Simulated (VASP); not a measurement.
A run of VASP 6.6.1 is set up as follows.

The input POSCAR:

```
WC
1.0
    2.8684144598      0.0000000000      0.0000000000
   -1.4342072299      2.4841197907      0.0000000000
    0.0000000000      0.0000000000      2.8617166914
W C
1 1
Direct
    0.0000000000      0.0000000000      0.0000000000
    0.6666666667      0.3333333333      0.5000000000
```

INCAR.step1

```
SYSTEM = WC
ALGO = Normal
EDIFF = 1E-4
ENCUT = 520
GGA = PE
ISMEAR = 0
LASPH = .TRUE.
LCHARG = .FALSE.
LREAL = .FALSE.
LWAVE = .TRUE.
NBANDS = 16
NELM = 60
PREC = Accurate
SIGMA = 0.1
```

Contents of INCAR.step2:

```
SYSTEM = WC
ALGO = Normal
EDIFF = 1E-6
ENCUT = 520
ISIF = 2
ISMEAR = 0
ISTART = 1
LASPH = .TRUE.
LCHARG = .FALSE.
LMIXTAU = .TRUE.
LREAL = .FALSE.
LWAVE = .FALSE.
METAGGA = R2SCAN
NBANDS = 16
NELM = 60
PREC = Accurate
SIGMA = 0.1
```

Contents of KPOINTS:

```
k-points
0
G
  24 24 18
  0 0 0
```

Potentials or basis: VASP PAW PBE potentials, release 64 (W_sv, C).

The run is started by

```console
$ cat potpaw_PBE.64/W_sv/POTCAR potpaw_PBE.64/C/POTCAR > POTCAR
$ cp INCAR.step1 INCAR
$ mpirun -np 1 vasp_std > vasp.out
$ cp INCAR.step2 INCAR
$ mpirun -np 1 vasp_std > vasp.out
```

(1) Estimate the band gap on the k mesh.

(2) What does it give for the pressure?

Answers

(1) zero (bands 9 and 10 overlap by 1.21 eV).

(2) 10.2 GPa.

Caveat: the cell differs from its parent crystal (biaxial strain in the a-b plane: -1.5 %); the stress differs along the axes, from -1 to 16 GPa; the PAW data sets were made with another functional, which shifts forces and pressure a little; spin-orbit coupling is left out, which moves the levels of the heavy elements.

Cost: the r2SCAN single point behind this (2 atoms in its input) needed 5.1 min of wall time on one MPI rank of AMD EPYC 9R45 (Zen 5). The host was shared with other jobs, which can slow a run.
